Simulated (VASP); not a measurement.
Wanted: the native input for a VASP 6.6.1 run.

```
Task                   : single point
Functional             : PBE
Potentials or basis    : VASP PAW PBE potentials, release 64 (Ga_d, N)
Cutoff                 : 600 eV
k mesh                 : 2 × 2 × 2
Occupations            : gaussian, width 0.01 eV
Spin                   : no spin polarisation
Dipole correction      : no
Further INCAR settings : ALGO = Normal; EDIFF = 1e-06; NBANDS = 26
```

The structure of GaN lies in POSCAR:

```
GaN
1.0
    3.1831493765      0.0000000000      0.0000000000
   -1.5915746883      2.7566882241      0.0000000000
    0.0000000000      0.0000000000      5.1836252600
Ga N
2 2
Direct
    0.3333333333      0.6666666667     -0.0008868102
    0.6666666667      0.3333333333      0.4991131898
    0.3333333333      0.6666666667      0.3758868102
    0.6666666667      0.3333333333      0.8758868102
```

These files were run (other wordings do the same):

INCAR

```
SYSTEM = GaN
  PREC = Accurate
  ENCUT = 600
  EDIFF = 1E-6
  ISMEAR = 0
  SIGMA = 0.01
  LREAL = .False.
  LASPH = .True.
  NELM = 120
  ALGO = Normal
  ISIF = 2
  LWAVE = .False.
  LCHARG = .False.
  GGA = PE
  NBANDS = 26
  GGA_COMPAT = .False.
```

KPOINTS

```
Automatic mesh
0
Gamma
  2 2 2
  0 0 0
```

Potentials or basis: VASP PAW PBE potentials, release 64 (Ga_d, N).

Command:

```sh
$ cat potpaw_PBE.64/Ga_d/POTCAR potpaw_PBE.64/N/POTCAR > POTCAR
$ mpirun -np 1 vasp_std > vasp.out
```

Results of the run:

The pressure is 7.6 GPa. The largest force is 0.176 eV/Å and the band gap on the k mesh is 1.82 eV.

Caveat: the k points lie up to 1.14 Å⁻¹ apart, too coarse for converged energies, forces and pressures.

Run time: 14 s on 1 thread of Intel Xeon 8481C (shared host), peak memory 0.17 GiB.
